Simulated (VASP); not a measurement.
# C64O (a cell with a defect) in VASP: notebook

C64O (a cell with a defect) is run at these levels: PBEsol, r2SCAN; tasks: single point.

Everything below comes from runs of VASP 6.6.1. Logs are shortened: lines on timing, memory, paths and dates and some standing lists are left out, and cuts for length are marked.

**1. The cell of the first run**

The cell holds a defect, 65 atoms: a = 7.108 Å, b = 7.108 Å, c = 7.108 Å, α = 90.00°, β = 90.00°, γ = 90.00°.

**2. Single point, PBEsol**

Contents of INCAR:

```
SYSTEM = C64O
ALGO = Normal
EDIFF = 1E-6
ENCUT = 520
GGA = PS
GGA_COMPAT = .FALSE.
ISIF = 2
ISMEAR = -1
ISYM = 0
LASPH = .TRUE.
LCHARG = .FALSE.
LREAL = Auto
LWAVE = .FALSE.
NBANDS = 169
NELM = 120
PREC = Accurate
SIGMA = 0.05
```

Contents of KPOINTS:

```
Automatic mesh
0
Gamma
  1 1 1
  0.25 0.25 0.25
```

Contents of POSCAR:

```
C64O
1.0
    7.1076060000      0.0000000000      0.0000000000
    0.0000000000      7.1076060000      0.0000000000
    0.0000000000      0.0000000000      7.1076060000
C O
64 1
Direct
    0.9988410000      0.9992500000      0.0000680000
    0.0030310000      0.0036740000      0.5000530000
    0.0004390000      0.4994930000      0.0012120000
    0.9968430000      0.4996270000      0.4998560000
    0.4997100000      0.9973540000      0.9990330000
    0.4982440000      0.9978810000      0.4997000000
    0.4975830000      0.4980570000      0.9994820000
    0.4651270000      0.4659270000      0.4679200000
    0.1230640000      0.1231120000      0.1242980000
    0.1241060000      0.1250090000      0.6234100000
    0.1219050000      0.6228570000      0.1226790000
    0.1236500000      0.6243000000      0.6255510000
    0.6230830000      0.1186820000      0.1201000000
    0.6234300000      0.1244790000      0.6248910000
    0.6232780000      0.6227360000      0.1262870000
    0.6552010000      0.6564220000      0.6580090000
    0.2468330000      0.2472340000      0.9961050000
    0.2438550000      0.2443950000      0.4974340000
    0.2498430000      0.7477220000      0.9999410000
    0.2476020000      0.7453460000      0.4987100000
    0.7480740000      0.2489630000      0.9991740000
    0.7430630000      0.2481630000      0.4970830000
    0.7501220000      0.7500480000      0.0038740000
    0.7673910000      0.7699940000      0.5118010000
    0.3701650000      0.3703010000      0.1195930000
    0.3659280000      0.3667950000      0.6218190000
    0.3751910000      0.8716670000      0.1256310000
    0.3757270000      0.8722050000      0.6241280000
    0.8730870000      0.3742870000      0.1243720000
    0.8703520000      0.3783630000      0.6249140000
    0.8742880000      0.8743410000      0.1270710000
    0.8859590000      0.8868520000      0.6290740000
    0.2476150000      0.9955020000      0.2487170000
    0.2499160000      0.9988230000      0.7483450000
    0.2397080000      0.4957710000      0.2418660000
    0.2487120000      0.4986180000      0.7476280000
    0.7480880000      0.9978310000      0.2502430000
    0.7512270000      0.0035080000      0.7519330000
    0.7449850000      0.4957640000      0.2483690000
    0.7586590000      0.5065260000      0.7648700000
    0.3712060000      0.1188520000      0.3719030000
    0.3747810000      0.1235380000      0.8732150000
    0.3582580000      0.6158240000      0.3644570000
    0.3755040000      0.6237450000      0.8744270000
    0.8728890000      0.1245290000      0.3750420000
    0.8744230000      0.1268570000      0.8755150000
    0.8747590000      0.6265910000      0.3781480000
    0.8812430000      0.6265990000      0.8834080000
    0.9960610000      0.2480240000      0.2488490000
    0.9975060000      0.2506910000      0.7479300000
    0.9987570000      0.7480660000      0.2500440000
    0.0035290000      0.7520540000      0.7529660000
    0.4940690000      0.2355010000      0.2371640000
    0.4990040000      0.2501500000      0.7474120000
    0.4982160000      0.7439970000      0.2527760000
    0.5013260000      0.7555730000      0.7572200000
    0.1192560000      0.3723230000      0.3730110000
    0.1231930000      0.3746360000      0.8732790000
    0.1239610000      0.8733880000      0.3750600000
    0.1270210000      0.8751260000      0.8762950000
    0.6113340000      0.3523660000      0.3557350000
    0.6244270000      0.3770060000      0.8755370000
    0.6260560000      0.8741910000      0.3800690000
    0.6256970000      0.8779730000      0.8792880000
    0.6089370000      0.5612100000      0.5141670000
```

Potentials or basis: VASP PAW PBE potentials, release 64 (C, O).

Started as:

```bash
$ cat potpaw_PBE.64/C/POTCAR potpaw_PBE.64/O/POTCAR > POTCAR
$ mpirun -np 1 vasp_std > vasp.out
```

OUTCAR:

```text
SYSTEM = C64O
   EDIFF = 1E-6
   ENCUT = 520
   GGA = PS
   ISIF = 2
   ISMEAR = -1
   ISYM = 0
   LASPH = .TRUE.
   LREAL = Auto
   NELM = 120
   PREC = Accurate

 ion  position               nearest neighbor table
   1  0.999  0.999  0.000-   9 1.53  60 1.54  31 1.54  46 1.55
   2  0.003  0.004  0.500-  32 1.49  10 1.50  45 1.54  59 1.54
   3  0.000  0.499  0.001-  48 1.49  11 1.50  58 1.54  29 1.54
   4  0.997  0.500  0.500-  47 1.52  30 1.53  57 1.55  12 1.55
   5  0.500  0.997  0.999-  64 1.50  13 1.50  27 1.55  42 1.55
   6  0.498  0.998  0.500-  63 1.52  28 1.53  41 1.54  14 1.55
[... 15 lines left out ...]
  22  0.743  0.248  0.497-  14 1.52  45 1.54  61 1.56  30 1.58
  23  0.750  0.750  0.004-  31 1.53  48 1.54  15 1.55  64 1.55
  24  0.767  0.770  0.512-  32 1.45  16 1.54  63 1.56  47 1.59  65 1.86
  25  0.370  0.370  0.120-  17 1.52   7 1.54  53 1.55  35 1.55
  26  0.366  0.367  0.622-   8 1.48  18 1.51  36 1.54  54 1.54
  27  0.375  0.872  0.126-  33 1.54  19 1.54   5 1.55  55 1.55
  28  0.376  0.872  0.624-   6 1.53  56 1.54  34 1.55  20 1.56
  29  0.873  0.374  0.124-  39 1.53  49 1.53  21 1.54   3 1.54
  30  0.870  0.378  0.625-   4 1.53  50 1.55  40 1.57  22 1.58
[... 28 lines left out ...]
  59  0.124  0.873  0.375-  33 1.53  20 1.54  51 1.54   2 1.54
  60  0.127  0.875  0.876-  52 1.52  19 1.53  34 1.54   1 1.54
  61  0.611  0.352  0.356-  53 1.45   8 1.54  22 1.56  39 1.59  65 1.86
  62  0.624  0.377  0.876-   7 1.53  21 1.54  40 1.54  54 1.56
  63  0.626  0.874  0.380-   6 1.52  37 1.54  24 1.56  55 1.58
  64  0.626  0.878  0.879-   5 1.50  56 1.51  23 1.55  38 1.55
  65  0.609  0.561  0.514-  16 1.27   8 1.27  24 1.86  61 1.86

IMPORTANT INFORMATION: All symmetrisations will be switched off!
NOSYMM: (Re-)initialisation of all symmetry stuff for point group C_1.

----------------------------------------------------------------------------------------

                                     Primitive cell

  volume of cell :     359.0625

  direct lattice vectors                    reciprocal lattice vectors
     7.107606000  0.000000000  0.000000000     0.140694349  0.000000000  0.000000000
     0.000000000  7.107606000  0.000000000     0.000000000  0.140694349  0.000000000
     0.000000000  0.000000000  7.107606000     0.000000000  0.000000000  0.140694349

  length of vectors
     7.107606000  7.107606000  7.107606000     0.140694349  0.140694349  0.140694349

  position of ions in fractional coordinates (direct lattice)
     0.998841000  0.999250000  0.000068000
     0.003031000  0.003674000  0.500053000
     0.000439000  0.499493000  0.001212000
     0.996843000  0.499627000  0.499856000
     0.499710000  0.997354000  0.999033000
     0.498244000  0.997881000  0.499700000
[... 57 lines left out ...]
     0.625697000  0.877973000  0.879288000
     0.608937000  0.561210000  0.514167000

  ion indices of the primitive-cell ions
   primitive index   ion index
                 1           1
                 2           2
                 3           3
                 4           4
                 5           5
                 6           6
[... 57 lines left out ...]
                64          64
                65          65

----------------------------------------------------------------------------------------

 KPOINTS: Automatic mesh

Automatic generation of k-mesh.
 Grid dimensions read from file:
 generate k-points for:    1    1    1

 Generating k-lattice:

  Cartesian coordinates                     Fractional coordinates (reciprocal lattice)
     0.140694349  0.000000000  0.000000000     1.000000000  0.000000000  0.000000000
     0.000000000  0.140694349  0.000000000     0.000000000  1.000000000  0.000000000
     0.000000000  0.000000000  0.140694349     0.000000000  0.000000000  1.000000000

  Length of vectors
     0.140694349  0.140694349  0.140694349

  Shift w.r.t. Gamma in fractional coordinates (k-lattice)
     0.250000000  0.250000000  0.250000000

 Subroutine IBZKPT returns following result:
 ===========================================

 Found      4 irreducible k-points:

 Following reciprocal coordinates:
            Coordinates               Weight
  0.250000  0.250000  0.250000      2.000000
 -0.250000  0.250000  0.250000      2.000000
 -0.250000 -0.250000  0.250000      2.000000
  0.250000 -0.250000  0.250000      2.000000
   k-points           NKPTS =      4   k-points in BZ     NKDIM =      4   number of bands    NBANDS=    169
   number of dos      NEDOS =    301   number of ions     NIONS =     65
   total plane-waves  NPLWV = 157464
   dimension x,y,z NGX =    54 NGY =   54 NGZ =   54
   dimension x,y,z NGXF=   108 NGYF=  108 NGZF=  108
   ions per type =              64   1
   NGX,Y,Z   is equivalent  to a cutoff of  12.63, 12.63, 12.63 a.u.
   NGXF,Y,Z  is equivalent  to a cutoff of  25.26, 25.26, 25.26 a.u.
 SYSTEM =  C64O
   PREC   = accura    normal or accurate (medium, high low for compatibility)
[... 19 lines left out ...]
   NELECT =     262.0000    total number of electrons
   NUPDOWN=      -1.0000    fix difference up-down
   EMIN   =  10.00;   EMAX   =-10.00  energy-range for DOS
   EFERMI =   0.00;   METHOD = LEGACY
   ISMEAR =    -1;   SIGMA  =   0.05  broadening in eV -4-tet -1-fermi 0-gaus
   EFERMI_NEDOS =   21; number of points for ismear=-14 and -15
   IALGO  =     38    algorithm
   IMIX   =      4    mixing-type and parameters
     AMIX     =   0.40;   BMIX     =  1.00
     AMIX_MAG =   1.60;   BMIX_MAG =  1.00
  volume/ion in A,a.u.               =       5.52        37.28
  Fermi-wavevector in a.u.,A,eV,Ry     =   1.473845  2.785164 29.554849  2.172220
  Thomas-Fermi vector in A             =   2.588689
   LORBIT       =      0    0 simple, 1 ext, 2 COOP (PROOUT), +10 PAW based schemes
   GGA     = PS    functional components
   LHFCALC =     F    Hartree Fock is set to
   AEXX    =    0.0000 exact exchange contribution
   IVDW    =     0    specifies the selected vdW correction
   LEPSILON=     F    determine dielectric tensor
   LRPA    =     F    only Hartree local field effects (RPA)
 non-spin polarized calculation
  energy-cutoff  :      520.00
  volume of cell :      359.06
 maximum number of plane-waves:      9651
 NGX is ok and might be reduce to    54

 number of electron     262.0000006 magnetization

 Free energy of the ion-electron system (eV)
  ---------------------------------------------------
  ext. energy  EPLUGINS =         0.00000000
  ---------------------------------------------------
  free energy    TOTEN  =      -613.85916008 eV

  energy without entropy =     -613.85916008  energy(sigma->0) =     -613.85916008

 E-fermi :  10.8513     XC(G=0): -13.5673

 val. band max:        9.6474769880   @ k =   0.2500   0.2500   0.2500
 cond. band min:      14.4156226540   @ k =   0.2500   0.2500   0.2500
 fundamental gap:      4.7681456660
 Fermi energy:        10.8512715855

 k-point     1 :       0.2500    0.2500    0.2500
  band No.  band energies     occupation
      1     -15.1105      2.00000
      2     -11.2309      2.00000
      3     -10.1557      2.00000
      4     -10.1469      2.00000
      5      -9.8426      2.00000
      6      -9.2641      2.00000
[... 135 lines left out ...]
    142      16.2741      0.00000
    143      16.3671      0.00000

 k-point     2 :      -0.2500    0.2500    0.2500
  band No.  band energies     occupation
      1     -15.1106      2.00000
      2     -11.1735      2.00000
      3     -10.4087      2.00000
      4     -10.1491      2.00000
      5      -9.7376      2.00000
      6      -9.2612      2.00000
[... 135 lines left out ...]
    142      16.4462      0.00000
    143      16.5059      0.00000

 k-point     3 :      -0.2500   -0.2500    0.2500
  band No.  band energies     occupation
      1     -15.1106      2.00000
      2     -11.1735      2.00000
      3     -10.4086      2.00000
      4     -10.1491      2.00000
      5      -9.7377      2.00000
      6      -9.2611      2.00000
[... 135 lines left out ...]
    142      16.4462      0.00000
    143      16.5058      0.00000

 k-point     4 :       0.2500   -0.2500    0.2500
  band No.  band energies     occupation
      1     -15.1106      2.00000
      2     -11.1702      2.00000
      3     -10.4160      2.00000
      4     -10.1527      2.00000
      5      -9.7317      2.00000
      6      -9.2719      2.00000
[... 135 lines left out ...]
    142      16.4290      0.00000
    143      16.5485      0.00000
 [bands above 143 left out]

------------------------ aborting loop because EDIFF is reached ----------------------------------------

  FORCE on cell =-STRESS in cart. coord.  units (eV):
  Direction    XX          YY          ZZ          XY          YZ          ZX
  --------------------------------------------------------------------------------------
  -------------------------------------------------------------------------------------
  Total       30.3529212     30.6488814     30.3656702     19.1381293     19.1829506     16.3764416
  in kB      135.4381586    136.7587666    135.4950462     85.3964922     85.5964898     73.0735302
  external PRESSURE =     135.8973238 kB  Pullay stress =       0.0000000 kB

 VOLUME and BASIS-vectors are now :
 -----------------------------------------------------------------------------
  energy-cutoff  :      520.00
  volume of cell :      359.06
      direct lattice vectors                 reciprocal lattice vectors
     7.107606000  0.000000000  0.000000000     0.140694349  0.000000000  0.000000000
     0.000000000  7.107606000  0.000000000     0.000000000  0.140694349  0.000000000
     0.000000000  0.000000000  7.107606000     0.000000000  0.000000000  0.140694349

 POSITION                                       TOTAL-FORCE (eV/Angst)
 -----------------------------------------------------------------------------------
      7.09937      7.10228      0.00048         0.072661      0.070525      0.066659
      0.02154      0.02611      3.55418         0.054376      0.049133      0.028668
      0.00312      3.55020      0.00861         0.057205      0.030935      0.041704
      7.08517      3.55115      3.55278         0.084191      0.070236      0.088252
      3.55174      7.08880      7.10073         0.013735      0.072616      0.063266
      3.54132      7.09254      3.55167         0.064030      0.085444      0.070460
[... 57 lines left out ...]
      4.44721      6.24029      6.24963        -0.025337     -0.068755     -0.062532
      4.32808      3.98886      3.65450        -0.080877     -0.004372      0.078105
 -----------------------------------------------------------------------------------
    total drift:                                0.018421      0.007257     -0.074862

  FREE ENERGIE OF THE ION-ELECTRON SYSTEM (eV)
  ---------------------------------------------------
  free  energy   TOTEN  =      -613.8591600822 eV

  energy  without entropy=     -613.8591600822  energy(sigma->0) =     -613.85916008
```

It took 12 min on 1 thread of Intel Xeon 8259CL, shared host; peak memory 0.46 GiB.

What came out:

* Free energy: -613.8592 eV
* Pressure: 13.6 GPa
* Largest force: 0.377 eV/Å
* Band gap on the k mesh: 4.77 eV

Forces on the atoms (eV/Å):
```
C    0.073  0.071  0.067
C    0.054  0.049  0.029
C    0.057  0.031  0.042
C    0.084  0.070  0.088
C    0.014  0.073  0.063
C    0.064  0.085  0.070
C    0.062  0.065  0.094
C   -0.240 -0.241 -0.120
C   -0.065 -0.059 -0.070
C   -0.065 -0.084 -0.015
C   -0.057 -0.027 -0.069
C   -0.100 -0.067 -0.071
C   -0.037 -0.039 -0.052
C   -0.073 -0.092 -0.070
C   -0.090 -0.069 -0.090
C    0.135  0.255  0.242
C    0.054  0.062  0.040
C    0.067  0.065  0.008
C    0.072  0.071  0.059
C    0.096  0.062  0.072
C    0.075  0.070  0.060
C    0.032  0.096  0.014
C    0.055  0.057  0.074
C    0.006 -0.031 -0.239
C   -0.045 -0.041 -0.059
C   -0.031 -0.070 -0.077
C   -0.069 -0.083 -0.046
C   -0.045 -0.069 -0.073
C   -0.099 -0.083 -0.039
C   -0.060 -0.029 -0.032
C   -0.069 -0.057 -0.056
C    0.010  0.005  0.058
C    0.050  0.044  0.063
C    0.069  0.054  0.063
C    0.030 -0.005  0.065
C    0.069  0.089  0.073
C    0.073  0.048  0.076
C    0.042  0.066  0.064
C    0.027  0.009  0.079
C    0.098 -0.077 -0.013
C   -0.056 -0.059 -0.039
C   -0.066 -0.054 -0.062
C    0.014  0.092 -0.099
C   -0.068 -0.089 -0.063
C   -0.070 -0.051 -0.073
C   -0.064 -0.061 -0.054
C   -0.075 -0.017 -0.018
C   -0.055 -0.006 -0.031
C    0.045  0.050  0.068
C    0.038  0.086  0.065
C    0.043  0.079  0.107
C    0.071  0.046  0.047
C   -0.071 -0.010 -0.010
C    0.071  0.074  0.052
C    0.028  0.036  0.062
C    0.082  0.062  0.019
C   -0.058 -0.056 -0.053
C   -0.058 -0.071 -0.068
C   -0.056 -0.069 -0.073
C   -0.047 -0.056 -0.050
C    0.233  0.028  0.003
C   -0.078 -0.064 -0.092
C   -0.021 -0.092 -0.027
C   -0.025 -0.069 -0.063
O   -0.081 -0.004  0.078
```

Caveat: the PAW data sets were made with another functional, which shifts forces and pressure a little.

**3. Single point, r2SCAN**

POSCAR is that of step 2.

Contents of INCAR.step1:

```
SYSTEM = C64O
ALGO     = Normal         ! electronic algorithm
EDIFF    = 1E-5           ! SCF threshold, eV
ENCUT    = 580            ! plane-wave cutoff, eV
GGA      = PE             ! functional
GGA_COMPAT= .FALSE.      
ISMEAR   = -1             ! smearing method
ISYM     = 0            
LASPH    = .TRUE.         ! aspherical terms in the spheres
LCHARG   = .FALSE.        ! write CHGCAR
LREAL    = Auto         
LWAVE    = .TRUE.         ! write WAVECAR
NBANDS   = 169            ! bands
NELM     = 120            ! most SCF steps
PREC     = Accurate       ! precision mode
SIGMA    = 0.05           ! smearing width, eV
```

Contents of INCAR.step2:

```
SYSTEM = C64O
ALGO     = Normal         ! electronic algorithm
EDIFF    = 1E-6           ! SCF threshold, eV
ENCUT    = 580            ! plane-wave cutoff, eV
GGA_COMPAT= .FALSE.      
ISIF     = 2              ! what is computed and relaxed
ISMEAR   = -1             ! smearing method
ISTART   = 1            
ISYM     = 0            
LASPH    = .TRUE.         ! aspherical terms in the spheres
LCHARG   = .FALSE.        ! write CHGCAR
LMIXTAU  = .TRUE.       
LREAL    = Auto         
LWAVE    = .FALSE.        ! write WAVECAR
METAGGA  = R2SCAN         ! meta-GGA
NBANDS   = 169            ! bands
NELM     = 120            ! most SCF steps
PREC     = Accurate       ! precision mode
SIGMA    = 0.05           ! smearing width, eV
```

KPOINTS is that of step 2.

Potentials or basis: VASP PAW PBE potentials, release 64 (C, O).

Started as:

```bash
$ cat potpaw_PBE.64/C/POTCAR potpaw_PBE.64/O/POTCAR > POTCAR
$ cp INCAR.step1 INCAR
$ mpirun -np 1 vasp_std > vasp.out
$ cp INCAR.step2 INCAR
$ mpirun -np 1 vasp_std > vasp.out
```

Wall time 35 min (1 thread of Intel Xeon 8259CL, shared host); peak memory 0.57 GiB.

It converged, with:

- Free energy: -627.1783 eV
- Pressure: 15.8 GPa
- Largest force: 0.574 eV/Å
- Band gap on the k mesh: 5.22 eV

Forces on the atoms (eV/Å):
```
C    0.080  0.077  0.085
C    0.047  0.041  0.118
C    0.061  0.102  0.052
C    0.061  0.082  0.088
C    0.096  0.077  0.064
C    0.069  0.061  0.066
C    0.068  0.063  0.075
C    0.058 -0.059 -0.018
C   -0.084 -0.077 -0.081
C   -0.066 -0.077 -0.095
C   -0.052 -0.099 -0.060
C   -0.075 -0.063 -0.067
C   -0.119 -0.042 -0.046
C   -0.066 -0.063 -0.070
C   -0.088 -0.083 -0.061
C    0.019  0.061 -0.057
C    0.077  0.090  0.054
C    0.050  0.059  0.108
C    0.079  0.084  0.056
C    0.074  0.044  0.073
C    0.096  0.076  0.047
C    0.007  0.039  0.015
C    0.080  0.074  0.078
C    0.035  0.023 -0.080
C   -0.063 -0.069 -0.100
C    0.003 -0.032 -0.203
C   -0.085 -0.089 -0.047
C   -0.030 -0.061 -0.077
C   -0.117 -0.087 -0.030
C   -0.004 -0.028 -0.027
C   -0.093 -0.076 -0.051
C   -0.057 -0.047 -0.088
C    0.071  0.059  0.100
C    0.077  0.055  0.083
C    0.050  0.111  0.095
C    0.057  0.090  0.061
C    0.089  0.043  0.074
C    0.075  0.092  0.071
C    0.019  0.001 -0.009
C    0.087  0.052 -0.033
C   -0.072 -0.092 -0.074
C   -0.084 -0.056 -0.077
C    0.032 -0.050 -0.086
C   -0.060 -0.090 -0.058
C   -0.075 -0.045 -0.087
C   -0.101 -0.059 -0.072
C    0.011  0.000 -0.021
C   -0.090 -0.115 -0.046
C    0.052  0.075  0.092
C    0.048  0.090  0.086
C    0.029  0.087  0.118
C    0.102  0.070  0.063
C    0.085  0.050  0.060
C    0.077  0.062  0.031
C    0.026  0.028  0.006
C    0.200  0.031 -0.004
C   -0.079 -0.077 -0.082
C   -0.058 -0.084 -0.079
C   -0.048 -0.076 -0.095
C   -0.052 -0.090 -0.077
C    0.080 -0.023 -0.032
C   -0.075 -0.044 -0.076
C   -0.017 -0.036 -0.007
C   -0.109 -0.058 -0.051
O   -0.409 -0.002  0.404
```

Stress tensor (GPa, compression positive):
```
15.77  8.82  7.54
 8.82 16.00  8.82
 7.54  8.82 15.77
```

Levels at points of the mesh, in eV from the valence-band top:
| k point | band 127 | band 128 | band 129 | band 130 | band 131 | band 132 | band 133 | band 134 | band 135 | band 136 |
| --- | --- | --- | --- | --- | --- | --- | --- | --- | --- | --- |
| (0.25, 0.25, 0.25) | -1.34 | -1.08 | -0.57 | -0.28 | 0.00 | 5.22 | 5.65 | 5.65 | 5.82 | 5.82 |

Caveat: the PAW data sets were made with another functional, which shifts forces and pressure a little.
